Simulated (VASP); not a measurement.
# Ca (P6_3/mmc) in VASP: notebook

Ca is run at these levels: HSE06; tasks: relaxation of shape and atoms at fixed volume, single point.

Program: VASP 6.6.1. These are calculated values, not measurements. Logs are shortened: lines on timing, memory, paths and dates and some standing lists are left out, and cuts for length are marked.

**1. The cell of the first run**

The structure is hexagonal, space group P6_3/mmc (No. 194). The conventional cell has a = 3.931 Å, b = 3.931 Å, c = 6.599 Å, α = 90.00°, β = 90.00°, γ = 120.00°. Ca (site symmetry -6m2) has 12 Ca at 3.93 to 4.00 Å within 5.2 Å.

This isn't the form of Ca at room conditions, which is fcc.

**2. Relaxation of shape and atoms at fixed volume, HSE06 (44.14 Å³/atom)**

The input, POSCAR:

```
Ca
1.0
    3.9306364241      0.0000000000      0.0000000000
   -1.9653182121      3.4040309963      0.0000000000
    0.0000000000      0.0000000000      6.5985948647
Ca
2
Direct
    0.3333333333      0.6666666667      0.7500000000
    0.6666666667      0.3333333333      0.2500000000
```

The input, INCAR.step1:

```
SYSTEM = Ca
  ALGO = Normal
  EDIFF = 1E-5
  ENCUT = 600
  GGA = PE
  ISMEAR = 0
  KPAR = 4
  LASPH = .True.
  LCHARG = .False.
  LREAL = .False.
  LWAVE = .True.
  NBANDS = 17
  NELM = 60
  PREC = Accurate
  SIGMA = 0.05
```

The input, INCAR.step2:

```
SYSTEM = Ca
  ALGO = Normal
  EDIFF = 1E-6
  EDIFFG = -0.04
  ENCUT = 600
  GGA = PE
  HFSCREEN = 0.2079
  IBRION = 2
  ISIF = 4
  ISMEAR = 0
  ISTART = 1
  KPAR = 4
  LASPH = .True.
  LCHARG = .False.
  LHFCALC = .True.
  LREAL = .False.
  LWAVE = .False.
  NELM = 60
  NSW = 60
  PREC = Accurate
  PRECFOCK = Normal
  SIGMA = 0.05
```

The input, KPOINTS:

```
k-points
0
Gamma
  6 6 4
  0 0 0
```

Potentials or basis: VASP PAW PBE potentials, release 64 (Ca_sv).

Started as:

```sh
cat potpaw_PBE.64/Ca_sv/POTCAR > POTCAR
cp INCAR.step1 INCAR
mpirun -np 4 vasp_std > vasp.out
cp INCAR.step2 INCAR
mpirun -np 4 vasp_std > vasp.out
```

OUTCAR:

```text
SYSTEM = Ca
   EDIFF = 1E-6
   EDIFFG = -0.04
   ENCUT = 600
   GGA = PE
   HFSCREEN = 0.2079
   IBRION = 2
   ISIF = 4
   ISMEAR = 0
   ISTART = 1
   LASPH = .True.
   LHFCALC = .True.
   LREAL = .False.
   NELM = 60
   NSW = 60
   PREC = Accurate
   PRECFOCK = Normal

 ion  position               nearest neighbor table
   1  0.333  0.667  0.750-
   2  0.667  0.333  0.250-

  LATTYP: Found a hexagonal cell.
 ALAT       =     3.9306364241
 C/A-ratio  =     1.6787599139

  Lattice vectors:

 A1 = (   3.9306364241,   0.0000000000,   0.0000000000)
 A2 = (  -1.9653182121,   3.4040309963,   0.0000000000)
 A3 = (   0.0000000000,   0.0000000000,   6.5985948647)

Analysis of symmetry for initial positions (statically):
=====================================================================
 Subroutine PRICEL returns:
 Original cell was already a primitive cell.

 Routine SETGRP: Setting up the symmetry group for a
 hexagonal supercell.

 Subroutine GETGRP returns: Found 24 space group operations
 (whereof 12 operations were pure point group operations)
 out of a pool of 24 trial point group operations.

The static configuration has the point symmetry D_3d.
 The point group associated with its full space group is D_6h.

Analysis of symmetry for dynamics (positions and initial velocities):
=====================================================================
 Subroutine PRICEL returns:
 Original cell was already a primitive cell.

 Routine SETGRP: Setting up the symmetry group for a
 hexagonal supercell.

 Subroutine GETGRP returns: Found 24 space group operations
 (whereof 12 operations were pure point group operations)
 out of a pool of 24 trial point group operations.

The dynamic configuration has the point symmetry D_3d.
 The point group associated with its full space group is D_6h.

 Subroutine INISYM returns: Found 24 space group operations
 (whereof 12 operations are pure point group operations),
 and found     1 'primitive' translations

----------------------------------------------------------------------------------------

                                     Primitive cell

  volume of cell :      88.2893

  direct lattice vectors                    reciprocal lattice vectors
     3.930636424  0.000000000  0.000000000     0.254411727  0.146884679  0.000000000
    -1.965318212  3.404030996  0.000000000     0.000000000  0.293769358  0.000000000
     0.000000000  0.000000000  6.598594865     0.000000000  0.000000000  0.151547416

  length of vectors
     3.930636424  3.930636424  6.598594865     0.293769358  0.293769358  0.151547416

  position of ions in fractional coordinates (direct lattice)
     0.333333333  0.666666667  0.750000000
     0.666666667  0.333333333  0.250000000

  ion indices of the primitive-cell ions
   primitive index   ion index
                 1           1
                 2           2

----------------------------------------------------------------------------------------

 KPOINTS: k-points

Automatic generation of k-mesh.
 Grid dimensions read from file:
 generate k-points for:    6    6    4

 Generating k-lattice:

  Cartesian coordinates                     Fractional coordinates (reciprocal lattice)
     0.042401954  0.024480780  0.000000000     0.166666667  0.000000000  0.000000000
     0.000000000  0.048961560  0.000000000     0.000000000  0.166666667  0.000000000
     0.000000000  0.000000000  0.037886854     0.000000000  0.000000000  0.250000000

  Length of vectors
     0.048961560  0.048961560  0.037886854

  Shift w.r.t. Gamma in fractional coordinates (k-lattice)
     0.000000000  0.000000000  0.000000000

 Subroutine IBZKPT returns following result:
 ===========================================

 Found     21 irreducible k-points:

 Following reciprocal coordinates:
            Coordinates               Weight
  0.000000  0.000000  0.000000      1.000000
  0.166667 -0.000000  0.000000      6.000000
  0.333333 -0.000000  0.000000      6.000000
  0.500000  0.000000  0.000000      3.000000
  0.166667  0.166667  0.000000      6.000000
  0.333333  0.166667  0.000000     12.000000
[... 13 lines left out ...]
  0.333333  0.166667  0.500000     12.000000
  0.333333  0.333333  0.500000      2.000000
   k-points           NKPTS =     21   k-points in BZ     NKDIM =    144   number of bands    NBANDS=     14
   number of dos      NEDOS =    301   number of ions     NIONS =      2
   total plane-waves  NPLWV =  55296
   dimension x,y,z NGX =    32 NGY =   32 NGZ =   54
   dimension x,y,z NGXF=    64 NGYF=   64 NGZF=  108
   ions per type =               2
   NGX,Y,Z   is equivalent  to a cutoff of  13.53, 13.53, 13.60 a.u.
   NGXF,Y,Z  is equivalent  to a cutoff of  27.07, 27.07, 27.21 a.u.
 SYSTEM =  Ca
   PREC   = accura    normal or accurate (medium, high low for compatibility)
   ISTART =      1    job   : 0-new  1-cont  2-samecut
   ICHARG =      0    charge: 1-file 2-atom 10-const
   ISPIN  =      1    spin polarized calculation?
   LNONCOLLINEAR =      F non collinear calculations
   LSORBIT =      F    spin-orbit coupling
   LASPH  =      T    aspherical Exc in radial PAW
   ENCUT  =  600.0 eV  44.10 Ry    6.64 a.u.   7.85  7.85 13.18*2*pi/ulx,y,z
   NELM   =     60;   NELMIN=  2; NELMDL=  0     # of ELM steps
   EDIFF  = 0.1E-05   stopping-criterion for ELM
   LREAL  =      F    real-space projection
   EDIFFG = -.4E-01   stopping-criterion for IOM
   NSW    =     60    number of steps for IOM
   IBRION =      2    ionic relax: 0-MD 1-quasi-New 2-CG
   NFREE  =      1    steps in history (QN), initial steepest desc. (CG)
   ISIF   =      4    stress and relaxation
   ISYM   =      3    0-nonsym 1-usesym 2-fastsym
   POTIM  = 0.5000    time-step for ionic-motion
   TEBEG  =    0.0;   TEEND  =   0.0 temperature during run
   PSTRESS=    0.0 pullay stress
   NELECT =      20.0000    total number of electrons
   NUPDOWN=      -1.0000    fix difference up-down
   EMIN   =  10.00;   EMAX   =-10.00  energy-range for DOS
   EFERMI =   0.00;   METHOD = LEGACY
   ISMEAR =     0;   SIGMA  =   0.05  broadening in eV -4-tet -1-fermi 0-gaus
   EFERMI_NEDOS =   21; number of points for ismear=-14 and -15
   IALGO  =     38    algorithm
   IMIX   =      1    mixing-type and parameters
     AMIX     =   0.40;   BMIX     =  1.00
     AMIX_MAG =   1.60;   BMIX_MAG =  1.00
  volume/ion in A,a.u.               =      44.14       297.90
  Fermi-wavevector in a.u.,A,eV,Ry     =   0.997966  1.885881 13.550521  0.995935
  Thomas-Fermi vector in A             =   2.130157
   LORBIT       =      0    0 simple, 1 ext, 2 COOP (PROOUT), +10 PAW based schemes
   GGA     = PE    functional components
   LHFCALC =     T    Hartree Fock is set to
   PRECFOCK=normal    Normal, Fast or Accurate (Low or Medium for compatibility)
   ENCUT4O =  -1.0   cutoff for four orbital integrals eV
   NKREDX  =     1    reduce k-point grid by
   NKREDY  =     1    reduce k-point grid by
   NKREDZ  =     1    reduce k-point grid by
   AEXX    =    0.2500 exact exchange contribution
   HFSCREEN=    0.2079 screening length (either q_TF or 0.3 A-1)
   HFSCREENC=   0.2079 screening length for correlation (either q_TF or 0.3 A-1)
   ENCUTFOCK=  -1.0 apply spherical cutoff to Coloumb kernel
   IVDW    =     0    specifies the selected vdW correction
   LEPSILON=     F    determine dielectric tensor
   LRPA    =     F    only Hartree local field effects (RPA)
 conjugate gradient relaxation of ions
 non-spin polarized calculation
 Gauss-broadening in eV      SIGMA  =   0.05
  energy-cutoff  :      600.00
  volume of cell :       88.29
 maximum number of plane-waves:      2982
 NGX is ok and might be reduce to    32

 number of electron      20.0000004 magnetization

 Free energy of the ion-electron system (eV)
  ---------------------------------------------------
  ext. energy  EPLUGINS =         0.00000000
  ---------------------------------------------------
  free energy    TOTEN  =        -3.61251691 eV

  energy without entropy =       -3.60912378  energy(sigma->0) =       -3.61082035

 E-fermi :   1.9612     XC(G=0):  -6.4070

 val. band max:        1.9018642896   @ k =   0.5000   0.0000   0.5000
 cond. band min:       1.9617036510   @ k =   0.3333   0.3333   0.2500
 fundamental gap:      0.0598393614
 Fermi energy:         1.9611913020

 k-point     1 :       0.0000    0.0000    0.0000
  band No.  band energies     occupation
      1     -43.9312      2.00000
      2     -43.9211      2.00000
      3     -23.4592      2.00000
      4     -23.3786      2.00000
      5     -23.3786      2.00000
      6     -23.3643      2.00000
      7     -23.3643      2.00000
      8     -23.3428      2.00000
      9      -2.9128      2.00000
     10       0.7394      2.00000
     11       1.2637      2.00000
     12       4.8722      0.00000
     13       4.9916      0.00000
     14       4.9916      0.00000

 k-point     2 :       0.1667   -0.0000    0.0000
  band No.  band energies     occupation
      1     -43.9285      2.00000
      2     -43.9197      2.00000
      3     -23.4480      2.00000
      4     -23.4043      2.00000
      5     -23.3912      2.00000
      6     -23.3862      2.00000
      7     -23.3690      2.00000
      8     -23.3461      2.00000
      9      -2.4302      2.00000
     10       1.2075      2.00000
     11       1.4198      2.00000
     12       4.2035      0.00000
     13       4.7974      0.00000
     14       5.2888      0.00000
[... 292 lines left out ...]
      1     -43.9177      2.00000
      2     -43.9177      2.00000
      3     -23.4706      2.00000
      4     -23.4706      2.00000
      5     -23.4123      2.00000
      6     -23.4123      2.00000
      7     -23.3731      2.00000
      8     -23.3731      2.00000
      9       0.9494      2.00000
     10       0.9494      2.00000
     11       2.5719      0.00000
     12       2.5719      0.00000
     13       3.7074      0.00000
     14       3.7074      0.00000

 k-point    21 :       0.3333    0.3333    0.5000
  band No.  band energies     occupation
      1     -43.9167      2.00000
      2     -43.9167      2.00000
      3     -23.4566      2.00000
      4     -23.4566      2.00000
      5     -23.4428      2.00000
      6     -23.4428      2.00000
      7     -23.3704      2.00000
      8     -23.3704      2.00000
      9       2.1631      0.00000
     10       2.1631      0.00000
     11       2.3837      0.00000
     12       2.3837      0.00000
     13       2.7270      0.00000
     14       2.7270      0.00000

------------------------ aborting loop because EDIFF is reached ----------------------------------------

  FORCE on cell =-STRESS in cart. coord.  units (eV):
  Direction    XX          YY          ZZ          XY          YZ          ZX
  --------------------------------------------------------------------------------------
  -------------------------------------------------------------------------------------
  Total       -0.0280024     -0.0280024      0.0430570      0.0000000     -0.0000000     -0.0000000
  in kB       -0.5081578     -0.5081578      0.7813515      0.0000000     -0.0000000     -0.0000000
  external PRESSURE =      -0.0783214 kB  Pullay stress =       0.0000000 kB

 VOLUME and BASIS-vectors are now :
 -----------------------------------------------------------------------------
  energy-cutoff  :      600.00
  volume of cell :       88.29
      direct lattice vectors                 reciprocal lattice vectors
     3.930636424  0.000000000  0.000000000     0.254411727  0.146884679  0.000000000
    -1.965318212  3.404030996  0.000000000     0.000000000  0.293769358  0.000000000
     0.000000000  0.000000000  6.598594865     0.000000000  0.000000000  0.151547416

 POSITION                                       TOTAL-FORCE (eV/Angst)
 -----------------------------------------------------------------------------------
     -0.00000      2.26935      4.94895        -0.000000     -0.000000      0.000000
      1.96532      1.13468      1.64965         0.000000      0.000000     -0.000000
 -----------------------------------------------------------------------------------
    total drift:                               -0.000000     -0.000000      0.000000

  FREE ENERGIE OF THE ION-ELECTRON SYSTEM (eV)
  ---------------------------------------------------
  free  energy   TOTEN  =        -3.6125169138 eV

  energy  without entropy=       -3.6091237826  energy(sigma->0) =       -3.61082035

 reached required accuracy - stopping structural energy minimisation
```

It took 8.8 min on 4 MPI ranks of AMD EPYC 9R45 (Zen 5), shared host; peak memory 0.34 GiB.

Results:

| Quantity | Value |
| --- | --- |
| Free energy | -3.6125 eV |
| Pressure after relaxing | 0.0 GPa |
| Band gap on the k mesh | zero (bands 10 and 11 overlap by 0.90 eV) |

Final structure:
```
Ca
1.0
     3.93064    0.00000    0.00000
    -1.96532    3.40403    0.00000
     0.00000    0.00000    6.59859
Ca
2
Direct
  0.33333 0.66667 0.75000
  0.66667 0.33333 0.25000
```

Caveat: the PAW data sets were made with another functional, which shifts forces and pressure a little.

**3. Single point, HSE06**

This run uses another cell than the first one, of 42.00 Å³/atom.

The input, POSCAR:

```
Ca
1.0
    3.8657856093      0.0000000000      0.0000000000
   -1.9328928047      3.3478685433      0.0000000000
    0.0000000000      0.0000000000      6.4897259164
Ca
2
Direct
    0.3333333333      0.6666666667      0.7500000000
    0.6666666667      0.3333333333      0.2500000000
```

The input, INCAR.step1:

```
SYSTEM = Ca
  ALGO = Normal
  EDIFF = 1E-5
  ENCUT = 400
  GGA = PE
  GGA_COMPAT = .False.
  ISIF = 2
  ISMEAR = 0
  LASPH = .True.
  LCHARG = .False.
  LREAL = .False.
  LWAVE = .True.
  NBANDS = 17
  NELM = 120
  PREC = Accurate
  SIGMA = 0.05
```

The input, INCAR.step2:

```
SYSTEM = Ca
  ALGO = Normal
  EDIFF = 1E-6
  ENCUT = 400
  GGA = PE
  GGA_COMPAT = .False.
  HFSCREEN = 0.2079
  ISIF = 2
  ISMEAR = 0
  ISTART = 1
  LASPH = .True.
  LCHARG = .False.
  LHFCALC = .True.
  LREAL = .False.
  LWAVE = .False.
  NBANDS = 17
  NELM = 120
  PREC = Accurate
  PRECFOCK = Normal
  SIGMA = 0.05
```

KPOINTS is that of step 2.

Potentials or basis: VASP PAW PBE potentials, release 64 (Ca_sv).

Started as:

```sh
cat potpaw_PBE.64/Ca_sv/POTCAR > POTCAR
cp INCAR.step1 INCAR
mpirun -np 1 vasp_std > vasp.out
cp INCAR.step2 INCAR
mpirun -np 1 vasp_std > vasp.out
```

OUTCAR:

```text
SYSTEM = Ca
   EDIFF = 1E-6
   ENCUT = 400
   GGA = PE
   HFSCREEN = 0.2079
   ISIF = 2
   ISMEAR = 0
   ISTART = 1
   LASPH = .True.
   LHFCALC = .True.
   LREAL = .False.
   NELM = 120
   PREC = Accurate
   PRECFOCK = Normal

 ion  position               nearest neighbor table
   1  0.333  0.667  0.750-
   2  0.667  0.333  0.250-

  LATTYP: Found a hexagonal cell.
 ALAT       =     3.8657856093
 C/A-ratio  =     1.6787599138

  Lattice vectors:

 A1 = (   3.8657856093,   0.0000000000,   0.0000000000)
 A2 = (  -1.9328928047,   3.3478685433,   0.0000000000)
 A3 = (   0.0000000000,   0.0000000000,   6.4897259164)

Analysis of symmetry for initial positions (statically):
=====================================================================
 Subroutine PRICEL returns:
 Original cell was already a primitive cell.

 Routine SETGRP: Setting up the symmetry group for a
 hexagonal supercell.

 Subroutine GETGRP returns: Found 24 space group operations
 (whereof 12 operations were pure point group operations)
[... 167 lines left out ...]
  free energy    TOTEN  =        -3.60037685 eV

  energy without entropy =       -3.59639051  energy(sigma->0) =       -3.59838368

 E-fermi :   2.1827     XC(G=0):  -6.5252

 val. band max:        2.1488344043   @ k =   0.5000   0.0000   0.5000
 cond. band min:       2.1829136055   @ k =   0.3333   0.3333   0.2500
 fundamental gap:      0.0340792013
 Fermi energy:         2.1826619598

 k-point     1 :       0.0000    0.0000    0.0000
  band No.  band energies     occupation
      1     -43.6164      2.00000
      2     -43.6036      2.00000
      3     -23.1604      2.00000
      4     -23.0602      2.00000
      5     -23.0602      2.00000
      6     -23.0432      2.00000
[... 397 lines left out ...]
      4     -23.1543      2.00000
      5     -23.1372      2.00000
      6     -23.1371      2.00000
[... 9 lines left out ...]
     16       5.6784      0.00000
     17       7.0363      0.00000

------------------------ aborting loop because EDIFF is reached ----------------------------------------

  FORCE on cell =-STRESS in cart. coord.  units (eV):
  Direction    XX          YY          ZZ          XY          YZ          ZX
  --------------------------------------------------------------------------------------
  -------------------------------------------------------------------------------------
  Total        0.4564211      0.4564211      0.5279712     -0.0000000     -0.0000000      0.0000000
  in kB        8.7065034      8.7065034     10.0713649     -0.0000000     -0.0000000      0.0000000
  external PRESSURE =       9.1614572 kB  Pullay stress =       0.0000000 kB

 VOLUME and BASIS-vectors are now :
 -----------------------------------------------------------------------------
  energy-cutoff  :      400.00
  volume of cell :       83.99
      direct lattice vectors                 reciprocal lattice vectors
     3.865785609  0.000000000  0.000000000     0.258679632  0.149348755  0.000000000
    -1.932892805  3.347868543  0.000000000     0.000000000  0.298697511  0.000000000
     0.000000000  0.000000000  6.489725916     0.000000000  0.000000000  0.154089712

 POSITION                                       TOTAL-FORCE (eV/Angst)
 -----------------------------------------------------------------------------------
     -0.00000      2.23191      4.86729        -0.000000      0.000000     -0.000000
      1.93289      1.11596      1.62243         0.000000     -0.000000      0.000000
 -----------------------------------------------------------------------------------
    total drift:                               -0.000000     -0.000000     -0.000001

  FREE ENERGIE OF THE ION-ELECTRON SYSTEM (eV)
  ---------------------------------------------------
  free  energy   TOTEN  =        -3.6003768471 eV

  energy  without entropy=       -3.5963905059  energy(sigma->0) =       -3.59838368
```

OSZICAR.step1:

```text
N       E                     dE             d eps       ncg     rms          rms(c)
DAV:   1     0.145021417857E+03    0.14502E+03   -0.91474E+03   738   0.889E+02
DAV:   2     0.471270215918E+01   -0.14031E+03   -0.13858E+03   816   0.282E+02
DAV:   3    -0.355552603079E+01   -0.82682E+01   -0.82441E+01  1368   0.474E+01
DAV:   4    -0.384535529857E+01   -0.28983E+00   -0.28835E+00   899   0.929E+00
DAV:   5    -0.385563730483E+01   -0.10282E-01   -0.10218E-01  1224   0.130E+00    0.310E+00
DAV:   6    -0.383789862718E+01    0.17739E-01   -0.26783E-02   920   0.149E+00    0.189E+00
DAV:   7    -0.383359565509E+01    0.43030E-02   -0.35710E-02   920   0.191E+00    0.134E-01
DAV:   8    -0.383276020803E+01    0.83545E-03   -0.38697E-03   864   0.525E-01    0.218E-02
DAV:   9    -0.383280032392E+01   -0.40116E-04   -0.30489E-04  1259   0.767E-02    0.187E-02
DAV:  10    -0.383280731540E+01   -0.69915E-05   -0.34466E-05   874   0.563E-02
   1 F= -.38328073E+01 E0= -.38307519E+01  d E =-.411082E-02
```

Wall time 84 min (1 thread of Intel Xeon 8259CL, shared host); peak memory 0.3 GiB.

What came out:

- Free energy: -3.6004 eV
- Pressure: 0.9 GPa
- Band gap on the k mesh: zero (bands 10 and 11 overlap by 0.87 eV)

Levels at points of the mesh, in eV from the Fermi level:
```tsv
k point	band 7	band 8	band 9	band 10	band 11	band 12	band 13	band 14
(0.00, 0.00, 0.00)	-25.23	-25.20	-5.01	-1.26	-0.70	2.95	3.08	3.08
(0.50, 0.00, 0.00)	-25.25	-25.23	-1.29	-0.97	0.36	0.74	1.62	2.28
(0.00, 0.00, 0.50)	-25.23	-25.23	-3.86	-3.86	1.77	1.77	3.09	3.09
(0.50, 0.00, 0.50)	-25.24	-25.24	-0.76	-0.76	-0.03	-0.03	1.97	1.97
```

Caveat: the PAW data sets were made with another functional, which shifts forces and pressure a little.

The gap in the log of VASP goes by the Fermi energy; the results here count the filled bands.